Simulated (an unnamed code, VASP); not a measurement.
# Two plane-wave programs on RbZnBr3

INCAR

```
SYSTEM = RbZnBr3
PREC = Accurate
ENCUT = 500
EDIFF = 1E-6
ISMEAR = 0
SIGMA = 0.05
LREAL = .FALSE.
LASPH = .TRUE.
NELM = 120
ALGO = Normal
ISIF = 2
LWAVE = .FALSE.
LCHARG = .TRUE.
GGA = PE
LELF = .TRUE.
LVHAR = .TRUE.
NBANDS = 29
GGA_COMPAT = .FALSE.
```

Contents of KPOINTS:

```
regular mesh
0
G
  4 4 4
  0 0 0
```

Contents of POSCAR:

```
RbZnBr3
1.0
    5.3206226195      0.0000000000      0.0000000000
    0.0000000000      5.3206226195      0.0000000000
    0.0000000000      0.0000000000      5.3206226195
Rb Zn Br
1 1 3
Direct
    0.0000000000      0.0000000000      0.0000000000
    0.5000000000      0.5000000000      0.5000000000
    0.5000000000      0.5000000000      0.0000000000
    0.5000000000      0.0000000000      0.5000000000
    0.0000000000      0.5000000000      0.5000000000
```

Input for the unnamed code:

```yaml
crystal:
  lattice:
    - [5.3206226195, 0.0, 0.0]
    - [0.0, 5.3206226195, 0.0]
    - [0.0, 0.0, 5.3206226195]
  atoms:
    - { symbol: Rb, position: [0.0, 0.0, 0.0] }
    - { symbol: Zn, position: [0.5, 0.5, 0.5] }
    - { symbol: Br, position: [0.5, 0.5, 0.0] }
    - { symbol: Br, position: [0.5, 0.0, 0.5] }
    - { symbol: Br, position: [0.0, 0.5, 0.5] }
basis:
  ecutwfc: 420
kpoints:
  mp_grid: { grid: [4, 4, 4] }
hamiltonian:
  xc: pbe
scf:
  occupations: { method: gaussian, width: 0.05 }
output:
  forces: true
  stress: true
  eigenvalues: true
```

Alike in both runs: task single point; functional PBE; k mesh 4 × 4 × 4; occupations gaussian, width 0.05 eV; no spin polarisation.

|  | VASP | unnamed code |
| --- | --- | --- |
| version | VASP 6.6.1 | unnamed code |
| potentials or method | VASP PAW PBE potentials, release 64 (Rb_sv, Zn, Br) | scalar-relativistic, plane waves, PAW |
| plane-wave cutoff (eV) | 500 | 420 |
| valence electrons in the cell | 42 | 42 |

The unnamed code gave:

```
gap on the k mesh at the Fermi level (eV) : 0.11
least direct gap on the mesh (eV)         : 0.57
pressure (GPa)                            : 0.0
```

Q: What did VASP give for the same quantities?

A: gap on the k mesh at the Fermi level (eV): 0.11; least direct gap on the mesh (eV): 0.56; pressure (GPa): 0.1.

The functional is the same, so the differences come from potentials, cutoffs and numerics.

How long it took:

|  | unnamed code | VASP |
| --- | --- | --- |
| wall time | 5.8 s | not given |
| run on | 1 thread | 1 core |
| processor | Arm Neoverse N1 | Intel Xeon Platinum 8375C (Ice Lake) |
| launch command | `dft run input.yaml --threads 1 --pin off --max-ram 1228MiB --backend cpu --events-out ev --progress --plain --runs-dir out` | `mpirun -np 1 vasp_std > vasp.out` |

Each run was timed once on a shared host, so it is rough. A run may also have computed things that aren't shown. The unnamed code was a development build. These times show the scale of the cost.
